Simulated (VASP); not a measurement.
Here is a VASP 6.6.1 calculation.

File INCAR:

```
PREC = Accurate
ENCUT = 520
EDIFF = 1E-6
ISMEAR = 0
SIGMA = 0.1
LREAL = F
LASPH = T
NELM = 80
ALGO = Normal
ISIF = 2
LWAVE = F
LCHARG = F
GGA = PE
NBANDS = 32
```

File KPOINTS:

```
Automatic mesh
0
Gamma
  3 3 4
```

The input POSCAR:

```
ScTeI4
1.0
    6.6506445400      0.0000000000      0.0000000000
   -3.3253222700      5.7596271200      0.0000000000
    0.0000000000      0.0000000000      6.3370038700
Sc Te I
1 1 4
Direct
    0.3333333300      0.6666666700      0.0000000000
    0.3333333300      0.6666666700      0.5000000000
    0.6666666700      0.3333333300      0.5000000000
    0.5194118400      0.4805881600      0.0000000000
    0.5194118400      0.0388236900      0.0000000000
    0.9611763100      0.4805881600      0.0000000000
```

Potentials or basis: VASP PAW PBE potentials, release 64 (Sc_sv, Te, I).

Run with:

```sh
$ cat potpaw_PBE.64/Sc_sv/POTCAR potpaw_PBE.64/Te/POTCAR potpaw_PBE.64/I/POTCAR > POTCAR
$ mpirun -np 1 vasp_std > vasp.out
```

(1) Predict the largest force.

(2) Estimate the band gap on the k mesh.

(3) Predict the pressure.

## Answers

(1) 7.615 eV/Å.

(2) zero (an odd number of electrons rules out a gap without spin polarisation).

(3) 20.7 GPa.

Caveat: the k points lie up to 0.36 Å⁻¹ apart, too coarse for converged energies and pressures of a metal; spin-orbit coupling is left out, which moves the levels of the heavy elements; an odd number of electrons without spin polarisation forces a metal; a magnetic or distorted state may lie lower.

Timing: the PBE single point behind this (6 atoms in its input) took 93 s (wall time) on one MPI rank of AMD EPYC 7R43 (Zen 3). The host was shared with other jobs.
